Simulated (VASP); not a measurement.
Input of a VASP 6.6.1 run:

File INCAR:

```
  PREC = Accurate
  ENCUT = 520
  EDIFF = 1E-6
  ISMEAR = 0
  SIGMA = 0.1
  LREAL = F
  LASPH = T
  NELM = 60
  ALGO = Fast
  ISIF = 2
  LWAVE = F
  LCHARG = F
  GGA = PE
  NBANDS = 28
```

File KPOINTS:

```
Automatic mesh
0
Gamma
  10 10 10
```

File POSCAR:

```
Ba3Ta
1.0
    5.3989984943      0.0000000000      0.0000000000
    0.0000000000      5.3989984943      0.0000000000
    0.0000000000      0.0000000000      5.3989984943
Ba Ta
3 1
Direct
    0.0000000000      0.5000000000      0.5000000000
    0.5000000000      0.0000000000      0.5000000000
    0.5000000000      0.5000000000      0.0000000000
    0.0000000000      0.0000000000      0.0000000000
```

Potentials or basis: VASP PAW PBE potentials, release 64 (Ba_sv, Ta_pv).

Launch:

```console
$ cat potpaw_PBE.64/Ba_sv/POTCAR potpaw_PBE.64/Ta_pv/POTCAR > POTCAR
$ mpirun -np 1 vasp_std > vasp.out
```

Q: What does it give for the pressure?

A: 0.5 GPa.

Q: Predict the band gap on the k mesh.

A: Zero (an odd number of electrons rules out a gap without spin polarisation).

Caveat: spin-orbit coupling is left out, which moves the levels of the heavy elements.

Time and hardware: the PBE single point behind this (4 atoms in its input) took 2 min on one MPI rank of Intel Xeon 6975P-C (Granite Rapids). The host was shared, so the time is rough.
